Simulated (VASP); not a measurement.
# Hf (Pm-3m) in VASP: single point with LDA

Aim: the single point of Hf with LDA.

Everything below comes from runs of VASP 6.6.1. Logs are shortened: lines on timing, memory, paths and dates and some standing lists are left out, and cuts for length are marked.

## (1) The cell of the first run

Symmetry: Pm-3m, No. 221, cubic system. Conventional cell: a = 4.114 Å, b = 4.114 Å, c = 4.114 Å, α = 90.00°, β = 90.00°, γ = 90.00°. Within 5.4 Å of Hf (site symmetry m-3m) lie 6 Hf at 4.11 Å.

## (2) Single point, LDA

INCAR

```
PREC = Accurate
ENCUT = 500
EDIFF = 1E-6
ISMEAR = 1
SIGMA = 0.1
LREAL = False
LASPH = True
NELM = 120
ALGO = Normal
ISIF = 2
LWAVE = False
LCHARG = False
NBANDS = 11
GGA_COMPAT = False
```

KPOINTS

```
regular mesh
0
Gamma
  4 4 4
```

POSCAR

```
Hf
1.0
    4.1138000000      0.0000000000      0.0000000000
    0.0000000000      4.1138000000      0.0000000000
    0.0000000000      0.0000000000      4.1138000000
Hf
1
Direct
    0.0000000000      0.0000000000      0.0000000000
```

Potentials or basis: VASP PAW LDA potentials, release 64 (Hf_pv).

Run with:

```sh
> cat potpaw_LDA.64/Hf_pv/POTCAR > POTCAR
> mpirun -np 1 vasp_std > vasp.out
```

OUTCAR:

```text
PREC = Accurate
   ENCUT = 500
   EDIFF = 1E-6
   ISMEAR = 1
   LREAL = False
   LASPH = True
   NELM = 120
   ISIF = 2

 ion  position               nearest neighbor table
   1  0.000  0.000  0.000-

  LATTYP: Found a simple cubic cell.
 ALAT       =     4.1138000000

  Lattice vectors:

 A1 = (   4.1138000000,   0.0000000000,   0.0000000000)
 A2 = (   0.0000000000,   4.1138000000,   0.0000000000)
 A3 = (   0.0000000000,   0.0000000000,   4.1138000000)

Analysis of symmetry for initial positions (statically):
=====================================================================
 Subroutine PRICEL returns:
 Original cell was already a primitive cell.

 Routine SETGRP: Setting up the symmetry group for a
 simple cubic supercell.

 Subroutine GETGRP returns: Found 48 space group operations
 (whereof 48 operations were pure point group operations)
 out of a pool of 48 trial point group operations.

The static configuration has the point symmetry O_h .

Analysis of symmetry for dynamics (positions and initial velocities):
=====================================================================
 Subroutine PRICEL returns:
 Original cell was already a primitive cell.

 Routine SETGRP: Setting up the symmetry group for a
 simple cubic supercell.

 Subroutine GETGRP returns: Found 48 space group operations
 (whereof 48 operations were pure point group operations)
 out of a pool of 48 trial point group operations.

The dynamic configuration has the point symmetry O_h .

 Subroutine INISYM returns: Found 48 space group operations
 (whereof 48 operations are pure point group operations),
 and found     1 'primitive' translations

----------------------------------------------------------------------------------------

                                     Primitive cell

  volume of cell :      69.6193

  direct lattice vectors                    reciprocal lattice vectors
     4.113800000  0.000000000  0.000000000     0.243084253  0.000000000  0.000000000
     0.000000000  4.113800000  0.000000000     0.000000000  0.243084253  0.000000000
     0.000000000  0.000000000  4.113800000     0.000000000  0.000000000  0.243084253

  length of vectors
     4.113800000  4.113800000  4.113800000     0.243084253  0.243084253  0.243084253

  position of ions in fractional coordinates (direct lattice)
     0.000000000  0.000000000  0.000000000

  ion indices of the primitive-cell ions
   primitive index   ion index
                 1           1

----------------------------------------------------------------------------------------

 KPOINTS: regular mesh

Automatic generation of k-mesh.
 Grid dimensions read from file:
 generate k-points for:    4    4    4

 Generating k-lattice:

  Cartesian coordinates                     Fractional coordinates (reciprocal lattice)
     0.060771063  0.000000000  0.000000000     0.250000000  0.000000000  0.000000000
     0.000000000  0.060771063  0.000000000     0.000000000  0.250000000  0.000000000
     0.000000000  0.000000000  0.060771063     0.000000000  0.000000000  0.250000000

  Length of vectors
     0.060771063  0.060771063  0.060771063

  Shift w.r.t. Gamma in fractional coordinates (k-lattice)
     0.000000000  0.000000000  0.000000000

 Subroutine IBZKPT returns following result:
 ===========================================

 Found     10 irreducible k-points:

 Following reciprocal coordinates:
            Coordinates               Weight
  0.000000  0.000000  0.000000      1.000000
  0.250000  0.000000  0.000000      6.000000
  0.500000  0.000000  0.000000      3.000000
  0.250000  0.250000  0.000000     12.000000
  0.500000  0.250000  0.000000     12.000000
  0.500000  0.500000  0.000000      3.000000
  0.250000  0.250000  0.250000      8.000000
  0.500000  0.250000  0.250000     12.000000
  0.500000  0.500000  0.250000      6.000000
  0.500000  0.500000  0.500000      1.000000
   k-points           NKPTS =     10   k-points in BZ     NKDIM =     10   number of bands    NBANDS=     11
   number of dos      NEDOS =    301   number of ions     NIONS =      1
   total plane-waves  NPLWV =  27000
   dimension x,y,z NGX =    30 NGY =   30 NGZ =   30
   dimension x,y,z NGXF=    60 NGYF=   60 NGZF=   60
   ions per type =               1
   NGX,Y,Z   is equivalent  to a cutoff of  12.12, 12.12, 12.12 a.u.
   NGXF,Y,Z  is equivalent  to a cutoff of  24.25, 24.25, 24.25 a.u.
 SYSTEM =  unknown system
   PREC   = accura    normal or accurate (medium, high low for compatibility)
   ISTART =      0    job   : 0-new  1-cont  2-samecut
   ICHARG =      2    charge: 1-file 2-atom 10-const
   ISPIN  =      1    spin polarized calculation?
   LNONCOLLINEAR =      F non collinear calculations
   LSORBIT =      F    spin-orbit coupling
   LASPH  =      T    aspherical Exc in radial PAW
   ENCUT  =  500.0 eV  36.75 Ry    6.06 a.u.   7.50  7.50  7.50*2*pi/ulx,y,z
   NELM   =    120;   NELMIN=  2; NELMDL= -5     # of ELM steps
   EDIFF  = 0.1E-05   stopping-criterion for ELM
   LREAL  =      F    real-space projection
   EDIFFG = 0.1E-04   stopping-criterion for IOM
   NSW    =      0    number of steps for IOM
   IBRION =     -1    ionic relax: 0-MD 1-quasi-New 2-CG
   NFREE  =      0    steps in history (QN), initial steepest desc. (CG)
   ISIF   =      2    stress and relaxation
   ISYM   =      2    0-nonsym 1-usesym 2-fastsym
   POTIM  = 0.5000    time-step for ionic-motion
   TEBEG  =    0.0;   TEEND  =   0.0 temperature during run
   PSTRESS=    0.0 pullay stress
   NELECT =      10.0000    total number of electrons
   NUPDOWN=      -1.0000    fix difference up-down
   EMIN   =  10.00;   EMAX   =-10.00  energy-range for DOS
   EFERMI =   0.00;   METHOD = LEGACY
   ISMEAR =     1;   SIGMA  =   0.10  broadening in eV -4-tet -1-fermi 0-gaus
   EFERMI_NEDOS =   21; number of points for ismear=-14 and -15
   IALGO  =     38    algorithm
   IMIX   =      4    mixing-type and parameters
     AMIX     =   0.40;   BMIX     =  1.00
     AMIX_MAG =   1.60;   BMIX_MAG =  1.00
  volume/ion in A,a.u.               =      69.62       469.81
  Fermi-wavevector in a.u.,A,eV,Ry     =   0.857363  1.620182 10.001264  0.735072
  Thomas-Fermi vector in A             =   1.974406
   LORBIT       =      0    0 simple, 1 ext, 2 COOP (PROOUT), +10 PAW based schemes
   GGA     = CA    functional components
   LHFCALC =     F    Hartree Fock is set to
   AEXX    =    0.0000 exact exchange contribution
   IVDW    =     0    specifies the selected vdW correction
   LEPSILON=     F    determine dielectric tensor
   LRPA    =     F    only Hartree local field effects (RPA)
 non-spin polarized calculation
 Methfessel and Paxton  Order N= 1 SIGMA  =   0.10
  energy-cutoff  :      500.00
  volume of cell :       69.62
 maximum number of plane-waves:      1800
   NGX = 15   NGY = 15   NGZ = 15

 number of electron      10.0000004 magnetization

 Free energy of the ion-electron system (eV)
  ---------------------------------------------------
  ext. energy  EPLUGINS =         0.00000000
  ---------------------------------------------------
  free energy    TOTEN  =        -5.59434441 eV

  energy without entropy =       -5.60058036  energy(sigma->0) =       -5.59642306

 E-fermi :  -0.7644     XC(G=0):  -7.0370

 val. band max:       -0.8280693209   @ k =   0.5000   0.5000   0.5000
 cond. band min:      -0.6764613851   @ k =   0.5000   0.0000   0.0000
 fundamental gap:      0.1516079358
 Fermi energy:        -0.7644407933

 k-point     1 :       0.0000    0.0000    0.0000
  band No.  band energies     occupation
      1     -33.1859      2.00000
      2     -33.1859      2.00000
      3     -33.1859      2.00000
      4      -4.4870      2.00000
      5      -1.0966      2.00003
      6      -1.0966      2.00003
      7       0.8025     -0.00000
      8       0.8025     -0.00000
      9       0.8025     -0.00000
     10       5.3893      0.00000
     11       5.3893      0.00000

 k-point     2 :       0.2500    0.0000    0.0000
  band No.  band energies     occupation
      1     -33.1957      2.00000
      2     -33.1852      2.00000
      3     -33.1852      2.00000
      4      -3.9245      2.00000
      5      -0.9990      2.00449
      6      -0.8419      1.96625
      7       0.4456     -0.00000
      8       0.4456     -0.00000
      9       0.8325     -0.00000
     10       2.8209      0.00000
     11       6.2386      0.00000

 k-point     3 :       0.5000    0.0000    0.0000
  band No.  band energies     occupation
      1     -33.2055      2.00000
      2     -33.1845      2.00000
      3     -33.1845      2.00000
      4      -3.1143      2.00000
      5      -0.8955      2.06888
      6      -0.6765     -0.01548
      7       0.1528     -0.00000
      8       0.1528     -0.00000
      9       0.8628     -0.00000
     10       1.2652      0.00000
     11       7.2465      0.00000

 k-point     4 :       0.2500    0.2500    0.0000
  band No.  band energies     occupation
      1     -33.1950      2.00000
      2     -33.1949      2.00000
      3     -33.1845      2.00000
      4      -3.3422      2.00000
      5      -0.8591      2.03730
      6      -0.5602     -0.01392
      7      -0.0332     -0.00000
      8       0.4626     -0.00000
      9       0.5283     -0.00000
     10       3.4637      0.00000
     11       3.5533      0.00000

 k-point     5 :       0.5000    0.2500    0.0000
  band No.  band energies     occupation
      1     -33.2047      2.00000
      2     -33.1942      2.00000
      3     -33.1838      2.00000
      4      -2.4966      2.00000
      5      -0.9675      2.01445
      6      -0.5429     -0.00750
      7       0.2126     -0.00000
      8       0.5275     -0.00000
      9       0.5454     -0.00000
     10       1.2937      0.00000
     11       4.3444      0.00000

 k-point     6 :       0.5000    0.5000    0.0000
  band No.  band energies     occupation
      1     -33.2039      2.00000
      2     -33.2039      2.00000
      3     -33.1831      2.00000
      4      -1.7915      2.00000
      5      -1.1826      2.00000
      6       0.2744     -0.00000
      7       0.2744     -0.00000
      8       0.8881     -0.00000
      9       0.8881     -0.00000
     10       1.3000      0.00000
     11       1.3680      0.00000

 k-point     7 :       0.2500    0.2500    0.2500
  band No.  band energies     occupation
      1     -33.1943      2.00000
      2     -33.1942      2.00000
      3     -33.1942      2.00000
      4      -2.7251      2.00000
      5      -0.4848     -0.00056
      6      -0.4848     -0.00056
      7      -0.0808     -0.00000
      8       0.1112     -0.00000
      9       0.1112     -0.00000
     10       4.0418      0.00000
     11       4.3001      0.00000

 k-point     8 :       0.5000    0.2500    0.2500
  band No.  band energies     occupation
      1     -33.2039      2.00000
      2     -33.1935      2.00000
      3     -33.1934      2.00000
      4      -1.7703      2.00000
      5      -0.9176      2.05242
      6      -0.3766     -0.00000
      7      -0.2416     -0.00000
      8       0.1081     -0.00000
      9       1.3156      0.00000
     10       1.3217      0.00000
     11       5.1081      0.00000

 k-point     9 :       0.5000    0.5000    0.2500
  band No.  band energies     occupation
      1     -33.2032      2.00000
      2     -33.2032      2.00000
      3     -33.1928      2.00000
      4      -1.0154      2.00222
      5      -0.8318      1.90095
      6      -0.4575     -0.00013
      7      -0.4575     -0.00013
      8       1.3199      0.00000
      9       1.4071      0.00000
     10       1.8238      0.00000
     11       1.8238      0.00000

 k-point    10 :       0.5000    0.5000    0.5000
  band No.  band energies     occupation
      1     -33.2024      2.00000
      2     -33.2024      2.00000
      3     -33.2024      2.00000
      4      -0.8281      1.87127
      5      -0.8281      1.87127
      6      -0.8281      1.87127
      7       1.3399      0.00000
      8       1.3399      0.00000
      9       1.6066      0.00000
     10       2.4618      0.00000
     11       2.4618      0.00000

------------------------ aborting loop because EDIFF is reached ----------------------------------------

  FORCE on cell =-STRESS in cart. coord.  units (eV):
  Direction    XX          YY          ZZ          XY          YZ          ZX
  --------------------------------------------------------------------------------------
  -------------------------------------------------------------------------------------
  Total       -4.3498744     -4.3498744     -4.3498744      0.0000000      0.0000000     -0.0000000
  in kB     -100.1054624   -100.1054624   -100.1054624      0.0000000      0.0000000     -0.0000000
  external PRESSURE =    -100.1054624 kB  Pullay stress =       0.0000000 kB

 VOLUME and BASIS-vectors are now :
 -----------------------------------------------------------------------------
  energy-cutoff  :      500.00
  volume of cell :       69.62
      direct lattice vectors                 reciprocal lattice vectors
     4.113800000  0.000000000  0.000000000     0.243084253  0.000000000  0.000000000
     0.000000000  4.113800000  0.000000000     0.000000000  0.243084253  0.000000000
     0.000000000  0.000000000  4.113800000     0.000000000  0.000000000  0.243084253

 POSITION                                       TOTAL-FORCE (eV/Angst)
 -----------------------------------------------------------------------------------
      0.00000      0.00000      0.00000         0.000000      0.000000      0.000000
 -----------------------------------------------------------------------------------
    total drift:                                0.000000      0.000000     -0.000000

  FREE ENERGIE OF THE ION-ELECTRON SYSTEM (eV)
  ---------------------------------------------------
  free  energy   TOTEN  =        -5.5943444113 eV

  energy  without entropy=       -5.6005803621  energy(sigma->0) =       -5.59642306
```

Run time: 14 s. Hardware: 1 thread of Intel Xeon 8259CL, shared host; peak memory 0.14 GiB.

Results:

```
Free energy            : -5.5943 eV
Pressure               : -10.0 GPa
Band gap on the k mesh : zero (band 5 reaches -0.48 eV, above the bottom of band 6 at -1.10 eV)
```

Caveat: the k points lie up to 0.38 Å⁻¹ apart; spin-orbit coupling is left out, which moves the levels of the heavy elements.
